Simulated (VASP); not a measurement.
# CaMn2Bi2 (P-3m1) in VASP: single point with PBE

Aim: the single point of CaMn2Bi2 with PBE.

Everything below comes from runs of VASP 6.6.1. Logs are shortened: lines on timing, memory, paths and dates and some standing lists are left out, and cuts for length are marked.

## (1) The cell of the first run

The structure is trigonal, space group P-3m1 (No. 164). Conventional cell: a = 3.856 Å, b = 3.856 Å, c = 8.998 Å, α = 90.00°, β = 90.00°, γ = 120.00°. Ca (site symmetry -3m) has 6 Bi at 3.25 Å and 6 Ca at 3.86 Å within 4.3 Å. Within 3.2 Å of Mn (site symmetry 3m) lie 3 Mn at 2.44 Å and 4 Bi at 2.63 to 2.75 Å. Bi (site symmetry 3m) has 4 Mn at 2.63 to 2.75 Å and 3 Ca at 3.25 Å within 3.5 Å.

## (2) Single point, PBE

POSCAR reads:

```
CaMn2Bi2
1.0
    3.8558948616      0.0000000000      0.0000000000
   -1.9279474308      3.3393029045      0.0000000000
    0.0000000000      0.0000000000      8.9980760890
Ca Mn Bi
1 2 2
Direct
    0.0000000000      0.0000000000      0.0000000000
    0.6666666667      0.3333333333      0.5561300001
    0.3333333333      0.6666666667      0.4438699999
    0.6666666667      0.3333333333      0.2638863536
    0.3333333333      0.6666666667      0.7361136464
```

INCAR.step1 reads:

```
SYSTEM = CaMn2Bi2
PREC = Accurate ; ENCUT = 400
EDIFF = 1E-6 ; ISMEAR = 0
SIGMA = 0.05 ; LREAL = .FALSE.
LASPH = .TRUE. ; NELM = 120
ALGO = Normal ; ISIF = 2
LWAVE = .FALSE. ; LCHARG = .TRUE.
LMAXMIX = 4 ; GGA = PE
NBANDS = 41 ; GGA_COMPAT = .FALSE.
NEDOS = 2001 ; LORBIT = 11
```

KPOINTS.step1 reads:

```
regular mesh
0
G
  12 12 6
  0 0 0
```

INCAR.step2 reads:

```
SYSTEM = CaMn2Bi2
PREC = Accurate ; ENCUT = 400
EDIFF = 1E-6 ; ISMEAR = -5
SIGMA = 0.05 ; LREAL = .FALSE.
LASPH = .TRUE. ; NELM = 120
ALGO = Normal ; ISIF = 2
LWAVE = .FALSE. ; LCHARG = .FALSE.
LMAXMIX = 4 ; GGA = PE
LORBIT = 11 ; NBANDS = 41
NEDOS = 2001 ; ICHARG = 11
GGA_COMPAT = .FALSE.
```

KPOINTS.step2 reads:

```
regular mesh
0
G
  18 18 9
  0 0 0
```

Potentials or basis: VASP PAW PBE potentials, release 64 (Ca_sv, Mn_pv, Bi_d).

Launch:

```bash
$ cat potpaw_PBE.64/Ca_sv/POTCAR potpaw_PBE.64/Mn_pv/POTCAR potpaw_PBE.64/Bi_d/POTCAR > POTCAR
$ cp INCAR.step1 INCAR
$ cp KPOINTS.step1 KPOINTS
$ mpirun -np 1 vasp_std > vasp.out
$ cp INCAR.step2 INCAR
$ cp KPOINTS.step2 KPOINTS
$ mpirun -np 1 vasp_std > vasp.out
```

OUTCAR:

```text
SYSTEM = CaMn2Bi2
   PREC = Accurate
   ENCUT = 400
   EDIFF = 1E-6
   ISMEAR = -5
   LREAL = .FALSE.
   LASPH = .TRUE.
   NELM = 120
   ISIF = 2
   GGA = PE
   LORBIT = 11
   ICHARG = 11

 ion  position               nearest neighbor table
   1  0.000  0.000  0.000-   4 3.25   5 3.25   4 3.25   5 3.25   4 3.25   5 3.25
   2  0.667  0.333  0.556-   3 2.44   3 2.44   3 2.44   4 2.63   5 2.75   5 2.75   5 2.75
   3  0.333  0.667  0.444-   2 2.44   2 2.44   2 2.44   5 2.63   4 2.75   4 2.75   4 2.75
   4  0.667  0.333  0.264-   2 2.63   3 2.75   3 2.75   3 2.75   1 3.25   1 3.25   1 3.25
   5  0.333  0.667  0.736-   3 2.63   2 2.75   2 2.75   2 2.75   1 3.25   1 3.25   1 3.25

  LATTYP: Found a hexagonal cell.
 ALAT       =     3.8558948616
 C/A-ratio  =     2.3335895848

  Lattice vectors:

 A1 = (   3.8558948616,   0.0000000000,   0.0000000000)
 A2 = (  -1.9279474308,   3.3393029045,   0.0000000000)
 A3 = (   0.0000000000,   0.0000000000,   8.9980760890)

Analysis of symmetry for initial positions (statically):
=====================================================================
 Subroutine PRICEL returns:
 Original cell was already a primitive cell.

 Routine SETGRP: Setting up the symmetry group for a
 hexagonal supercell.

 Subroutine GETGRP returns: Found 12 space group operations
 (whereof 12 operations were pure point group operations)
 out of a pool of 24 trial point group operations.

The static configuration has the point symmetry D_3d.

Analysis of symmetry for dynamics (positions and initial velocities):
=====================================================================
 Subroutine PRICEL returns:
 Original cell was already a primitive cell.

 Routine SETGRP: Setting up the symmetry group for a
 hexagonal supercell.

 Subroutine GETGRP returns: Found 12 space group operations
 (whereof 12 operations were pure point group operations)
 out of a pool of 24 trial point group operations.

The dynamic configuration has the point symmetry D_3d.

 Subroutine INISYM returns: Found 12 space group operations
 (whereof 12 operations are pure point group operations),
 and found     1 'primitive' translations

----------------------------------------------------------------------------------------

                                     Primitive cell

  volume of cell :     115.8592

  direct lattice vectors                    reciprocal lattice vectors
     3.855894862  0.000000000  0.000000000     0.259343171  0.149731850  0.000000000
    -1.927947431  3.339302904  0.000000000     0.000000000  0.299463699  0.000000000
     0.000000000  0.000000000  8.998076089     0.000000000  0.000000000  0.111134868

  length of vectors
     3.855894862  3.855894862  8.998076089     0.299463699  0.299463699  0.111134868

  position of ions in fractional coordinates (direct lattice)
     0.000000000  0.000000000  0.000000000
     0.666666667  0.333333333  0.556130000
     0.333333333  0.666666667  0.443870000
     0.666666667  0.333333333  0.263886354
     0.333333333  0.666666667  0.736113646

  ion indices of the primitive-cell ions
   primitive index   ion index
                 1           1
                 2           2
                 3           3
                 4           4
                 5           5

----------------------------------------------------------------------------------------

 KPOINTS: regular mesh

Automatic generation of k-mesh.
 Grid dimensions read from file:
 generate k-points for:   18   18    9

 Generating k-lattice:

  Cartesian coordinates                     Fractional coordinates (reciprocal lattice)
     0.014407954  0.008318436  0.000000000     0.055555556 -0.000000000  0.000000000
     0.000000000  0.016636872  0.000000000     0.000000000  0.055555556  0.000000000
     0.000000000  0.000000000  0.012348319     0.000000000  0.000000000  0.111111111

  Length of vectors
     0.016636872  0.016636872  0.012348319

  Shift w.r.t. Gamma in fractional coordinates (k-lattice)
     0.000000000  0.000000000  0.000000000

 TETIRR: Found   4263 inequivalent tetrahedra from    17496

 Subroutine IBZKPT returns following result:
 ===========================================

 Found    293 irreducible k-points:

 Following reciprocal coordinates:
            Coordinates               Weight
  0.000000  0.000000  0.000000      1.000000
  0.055556  0.000000  0.000000      6.000000
  0.111111  0.000000  0.000000      6.000000
  0.166667 -0.000000  0.000000      6.000000
  0.222222 -0.000000  0.000000      6.000000
  0.277778  0.000000  0.000000      6.000000
[... 16 lines left out ...]
  0.333333  0.111111  0.000000     12.000000
  0.388889  0.111111  0.000000     12.000000
 [... further k-points ...]
   k-points           NKPTS =    293   k-points in BZ     NKDIM =    293   number of bands    NBANDS=     41
   number of dos      NEDOS =   2001   number of ions     NIONS =      5
   total plane-waves  NPLWV =  47040
   dimension x,y,z NGX =    28 NGY =   28 NGZ =   60
   dimension x,y,z NGXF=    56 NGYF=   56 NGZF=  120
   ions per type =               1   2   2
   NGX,Y,Z   is equivalent  to a cutoff of  12.07, 12.07, 11.09 a.u.
   NGXF,Y,Z  is equivalent  to a cutoff of  24.14, 24.14, 22.17 a.u.
 SYSTEM =  CaMn2Bi2
   PREC   = accura    normal or accurate (medium, high low for compatibility)
   ISTART =      0    job   : 0-new  1-cont  2-samecut
   ICHARG =     11    charge: 1-file 2-atom 10-const
   ISPIN  =      1    spin polarized calculation?
   LNONCOLLINEAR =      F non collinear calculations
   LSORBIT =      F    spin-orbit coupling
   LASPH  =      T    aspherical Exc in radial PAW
   ENCUT  =  400.0 eV  29.40 Ry    5.42 a.u.   6.29  6.29 14.67*2*pi/ulx,y,z
   NELM   =    120;   NELMIN=  2; NELMDL=  0     # of ELM steps
   EDIFF  = 0.1E-05   stopping-criterion for ELM
   LREAL  =      F    real-space projection
   EDIFFG = 0.1E-04   stopping-criterion for IOM
   NSW    =      0    number of steps for IOM
   IBRION =     -1    ionic relax: 0-MD 1-quasi-New 2-CG
   NFREE  =      0    steps in history (QN), initial steepest desc. (CG)
   ISIF   =      2    stress and relaxation
   ISYM   =      2    0-nonsym 1-usesym 2-fastsym
   POTIM  = 0.5000    time-step for ionic-motion
   TEBEG  =    0.0;   TEEND  =   0.0 temperature during run
   PSTRESS=    0.0 pullay stress
   NELECT =      66.0000    total number of electrons
   NUPDOWN=      -1.0000    fix difference up-down
   EMIN   =  10.00;   EMAX   =-10.00  energy-range for DOS
   EFERMI =   0.00;   METHOD = LEGACY
   ISMEAR =    -5;   SIGMA  =   0.05  broadening in eV -4-tet -1-fermi 0-gaus
   EFERMI_NEDOS =   21; number of points for ismear=-14 and -15
   IALGO  =     38    algorithm
   IMIX   =      4    mixing-type and parameters
     AMIX     =   0.40;   BMIX     =  1.00
     AMIX_MAG =   1.60;   BMIX_MAG =  1.00
  volume/ion in A,a.u.               =      23.17       156.37
  Fermi-wavevector in a.u.,A,eV,Ry     =   1.357102  2.564552 25.058213  1.841727
  Thomas-Fermi vector in A             =   2.484049
   LORBIT       =     11    0 simple, 1 ext, 2 COOP (PROOUT), +10 PAW based schemes
   GGA     = PE    functional components
   LHFCALC =     F    Hartree Fock is set to
   AEXX    =    0.0000 exact exchange contribution
   IVDW    =     0    specifies the selected vdW correction
   LEPSILON=     F    determine dielectric tensor
   LRPA    =     F    only Hartree local field effects (RPA)
 non-spin polarized calculation
 Fermi weights with tetrahedron method with Bloechl corrections
  energy-cutoff  :      400.00
  volume of cell :      115.86
 maximum number of plane-waves:      2135
 NGX is ok and might be reduce to    28

 number of electron      65.9999988 magnetization

 Free energy of the ion-electron system (eV)
  ---------------------------------------------------
  ext. energy  EPLUGINS =         0.00000000
  ---------------------------------------------------
  free energy    TOTEN  =       -26.19931275 eV

  energy without entropy =      -26.19931275  energy(sigma->0) =      -26.19931275

 E-fermi :   7.0417     XC(G=0): -10.4907

 val. band max:        7.0521865986   @ k =   0.0000   0.0000   0.4444
 cond. band min:       7.0354178795   @ k =   0.1667   0.0556   0.2222
 fundamental gap:     -0.0167687191
 Fermi energy:         7.0417480890

 k-point     1 :       0.0000    0.0000    0.0000
  band No.  band energies     occupation
      1     -40.8837      2.00000
      2     -40.8837      2.00000
      3     -40.7975      2.00000
      4     -40.7469      2.00000
      5     -40.6444      2.00000
      6     -40.6444      2.00000
[... 33 lines left out ...]
     40      10.2094      0.00000
     41      10.3324      0.00000

 k-point     2 :       0.0556    0.0000    0.0000
  band No.  band energies     occupation
      1     -40.8845      2.00000
      2     -40.8845      2.00000
      3     -40.7992      2.00000
      4     -40.7455      2.00000
      5     -40.6442      2.00000
      6     -40.6438      2.00000
[... 33 lines left out ...]
     40       9.9047      0.00000
     41      10.3826      0.00000

 k-point     3 :       0.1111    0.0000    0.0000
  band No.  band energies     occupation
      1     -40.8869      2.00000
      2     -40.8868      2.00000
      3     -40.8034      2.00000
      4     -40.7408      2.00000
      5     -40.6432      2.00000
      6     -40.6417      2.00000
[... 875 lines left out ...]
      2     -40.8934      2.00000
      3     -40.8422      2.00000
      4     -40.6989      2.00000
      5     -40.6432      2.00000
      6     -40.6206      2.00000
[... 33 lines left out ...]
     40       8.9838      0.00000
     41      10.2086      0.00000

 k-point    24 :       0.3889    0.1111    0.0000
  band No.  band energies     occupation
      1     -40.9127      2.00000
      2     -40.8928      2.00000
      3     -40.8469      2.00000
      4     -40.6941      2.00000
      5     -40.6442      2.00000
      6     -40.6186      2.00000
[... 33 lines left out ...]
     40       9.1417      0.00000
     41       9.9756      0.00000

 [... further k-points ...]

------------------------ aborting loop because EDIFF is reached ----------------------------------------

  FORCE on cell =-STRESS in cart. coord.  units (eV):
  Direction    XX          YY          ZZ          XY          YZ          ZX
  --------------------------------------------------------------------------------------
  -------------------------------------------------------------------------------------
  Total       -0.1303488     -0.1303488     -0.0580367      0.0000000      0.0000000      0.0000000
  in kB       -1.8025485     -1.8025485     -0.8025688      0.0000000      0.0000000      0.0000000
  external PRESSURE =      -1.4692220 kB  Pullay stress =       0.0000000 kB

 VOLUME and BASIS-vectors are now :
 -----------------------------------------------------------------------------
  energy-cutoff  :      400.00
  volume of cell :      115.86
      direct lattice vectors                 reciprocal lattice vectors
     3.855894862  0.000000000  0.000000000     0.259343171  0.149731850  0.000000000
    -1.927947431  3.339302904  0.000000000     0.000000000  0.299463699  0.000000000
     0.000000000  0.000000000  8.998076089     0.000000000  0.000000000  0.111134868

 POSITION                                       TOTAL-FORCE (eV/Angst)
 -----------------------------------------------------------------------------------
      0.00000      0.00000      0.00000         0.000000      0.000000      0.000000
      1.92795      1.11310      5.00410        -0.000000     -0.000000      0.006602
     -0.00000      2.22620      3.99398         0.000000      0.000000     -0.006602
      1.92795      1.11310      2.37447         0.000000     -0.000000      0.032448
     -0.00000      2.22620      6.62361        -0.000000      0.000000     -0.032448
 -----------------------------------------------------------------------------------
    total drift:                                0.000000      0.000000     -0.000000

  FREE ENERGIE OF THE ION-ELECTRON SYSTEM (eV)
  ---------------------------------------------------
  free  energy   TOTEN  =       -26.1993127471 eV

  energy  without entropy=      -26.1993127471  energy(sigma->0) =      -26.19931275

 total charge

# of ion       s       p       d       tot
------------------------------------------
    1        2.056   5.837   0.264   8.158
    2        0.331   6.241   5.181  11.753
    3        0.331   6.241   5.181  11.753
    4        1.445   1.629   9.924  12.998
    5        1.445   1.629   9.924  12.998
--------------------------------------------------
tot          5.609  21.578  30.475  57.661
```

It took 30 min on 1 thread of AMD EPYC 9755, shared host; peak memory 0.81 GiB.

What came out:

```yaml
Valence_electrons_inside_the_program's_atomic_spheres: Ca 8.16; Mn 11.75; Bi 13.00
```

Levels at points of the mesh, in eV from the Fermi level:
```csv
k point,band 31,band 32,band 33,band 34,band 35,band 36
"(0.00, 0.00, 0.00)",-0.07,0.16,0.25,0.25,0.37,1.58
"(0.50, 0.00, 0.00)",-1.30,-0.75,0.01,0.35,0.56,0.68
```

Caveat: spin-orbit coupling is left out, which moves the levels of the heavy elements; the run has no spin polarisation. Spin polarisation is off, so any magnetic state and its effect on volume and gap are missing.
